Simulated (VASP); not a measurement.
Wanted: the native input for a VASP 6.6.1 run.

```yaml
Task: single point
Functional: PBE
Potentials_or_basis: VASP PAW PBE potentials, release 64 (Ga_d, P, In_d)
Cutoff: 520 eV
k_mesh: 6 × 6 × 4
Occupations: fermi-dirac, width 0.02 eV
Spin: no spin polarisation
Dipole_correction: no
Further_INCAR_settings: ALGO = Normal; EDIFF = 1e-06; NBANDS = 26
```

The structure of InGaP2 lies in POSCAR:

```
InGaP2
1.0
    4.0043304188      0.0000000000      0.0000000000
    0.0000000000      4.0043304188      0.0000000000
    0.0000000000      0.0000000000      5.7125961601
Ga P In
1 2 1
Direct
    0.0000000000      0.0000000000      0.0000000000
    0.0000000000      0.5000000000      0.2286480619
    0.5000000000      0.0000000000      0.7713519381
    0.5000000000      0.5000000000      0.5000000000
```

These files were run (other wordings do the same):

INCAR

```
SYSTEM = InGaP2
  PREC = Accurate
  ENCUT = 520
  EDIFF = 1E-6
  ISMEAR = -1
  SIGMA = 0.02
  LREAL = .FALSE.
  LASPH = .TRUE.
  NELM = 60
  ALGO = Normal
  ISIF = 2
  LWAVE = .FALSE.
  LCHARG = .FALSE.
  GGA = PE
  NBANDS = 26
```

KPOINTS

```
Automatic mesh
0
G
  6 6 4
  0 0 0
```

Potentials or basis: VASP PAW PBE potentials, release 64 (Ga_d, P, In_d).

Command:

```sh
$ cat potpaw_PBE.64/Ga_d/POTCAR potpaw_PBE.64/P/POTCAR potpaw_PBE.64/In_d/POTCAR > POTCAR
$ mpirun -np 1 vasp_std > vasp.out
```

It gave:

- Pressure: 2.0 GPa
- Largest force: 0.014 eV/Å
- Band gap on the k mesh: 0.92 eV, direct

Caveat: spin-orbit coupling is left out, which moves the levels of the heavy elements.

Wall time 58 s on 1 thread of Intel Xeon 6975P-C, on a shared host, peak memory 0.23 GiB.
